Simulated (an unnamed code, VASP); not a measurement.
# AlGa2P3: VASP beside the unnamed code

Contents of INCAR:

```
SYSTEM = AlGa2P3
PREC = Accurate
ENCUT = 520
EDIFF = 1E-7
ISMEAR = 0
SIGMA = 0.1
LREAL = .False.
LASPH = .True.
NELM = 60
ALGO = Normal
ISIF = 2
LWAVE = .False.
LCHARG = .False.
GGA = PE
NBANDS = 56
```

The input KPOINTS:

```
Automatic mesh
0
Gamma
  6 6 1
  0 0 0
```

File POSCAR:

```
AlGa2P3
1.0
    3.8831226976      0.0000000289      0.0000000000
   -1.9415613738      3.3628828877      0.0000000000
    0.0000000000      0.0000000000     19.1776966000
Al Ga P
2 4 6
Direct
    0.6666666667      0.3333333333      0.8329960000
    0.3333333333      0.6666666667      0.3329960000
    0.6666666667      0.3333333333      0.1667810000
    0.6666666667      0.3333333333      0.5000740000
    0.3333333333      0.6666666667      0.0000740000
    0.3333333333      0.6666666667      0.6667810000
    0.6666666667      0.3333333333      0.2916070000
    0.6666666667      0.3333333333      0.6247880000
    0.6666666667      0.3333333333      0.9577540000
    0.3333333333      0.6666666667      0.1247880000
    0.3333333333      0.6666666667      0.4577540000
    0.3333333333      0.6666666667      0.7916070000
```

Input for the unnamed code:

```yaml
crystal:
  lattice:
    - [3.8831226976, 2.89e-08, 0.0]
    - [-1.9415613738, 3.3628828877, 0.0]
    - [0.0, 0.0, 19.1776966]
  atoms:
    - { symbol: Al, position: [0.6666666667, 0.3333333333, 0.832996] }
    - { symbol: Al, position: [0.3333333333, 0.6666666667, 0.332996] }
    - { symbol: Ga, position: [0.6666666667, 0.3333333333, 0.166781] }
    - { symbol: Ga, position: [0.6666666667, 0.3333333333, 0.500074] }
    - { symbol: Ga, position: [0.3333333333, 0.6666666667, 7.4e-05] }
    - { symbol: Ga, position: [0.3333333333, 0.6666666667, 0.666781] }
    - { symbol: P, position: [0.6666666667, 0.3333333333, 0.291607] }
    - { symbol: P, position: [0.6666666667, 0.3333333333, 0.624788] }
    - { symbol: P, position: [0.6666666667, 0.3333333333, 0.957754] }
    - { symbol: P, position: [0.3333333333, 0.6666666667, 0.124788] }
    - { symbol: P, position: [0.3333333333, 0.6666666667, 0.457754] }
    - { symbol: P, position: [0.3333333333, 0.6666666667, 0.791607] }
basis:
  ecutwfc: 420
kpoints:
  mp_grid: { grid: [6, 6, 1] }
hamiltonian:
  xc: pbe
scf:
  occupations: { method: gaussian, width: 0.1 }
  lower_state_search: "off"
output:
  forces: true
  stress: true
  eigenvalues: true
```

Alike in both runs: task single point; functional PBE; k mesh 6 × 6 × 1; occupations gaussian, width 0.1 eV; no spin polarisation.

```csv
,VASP,unnamed code
version,VASP 6.6.1,unnamed code
potentials or method,"VASP PAW PBE potentials, release 64 (Al, Ga_d, P)","scalar-relativistic, plane waves, PAW"
plane-wave cutoff (eV),520,420
valence electrons in the cell,88,88
```

The unnamed code gave:

* gap on the k mesh at the Fermi level (eV): 1.42
* least direct gap on the mesh (eV): 1.54
* pressure (GPa): 0.1

Q: Estimate VASP's values.

A: gap on the k mesh at the Fermi level (eV): 1.42; least direct gap on the mesh (eV): 1.54; pressure (GPa): 0.0.

Time and hardware:

- unnamed code: 1.2 s of wall time on 4 threads of an AMD EPYC 9R45 (Zen 5), started by `dft run input.yaml --threads 4 --pin off --max-ram 8192MiB --backend cpu --events-out ev --progress --plain --runs-dir out`.

Each run was timed once on a host shared with other jobs, which can slow it. A time includes anything else that the run computed. The unnamed code was a development build.
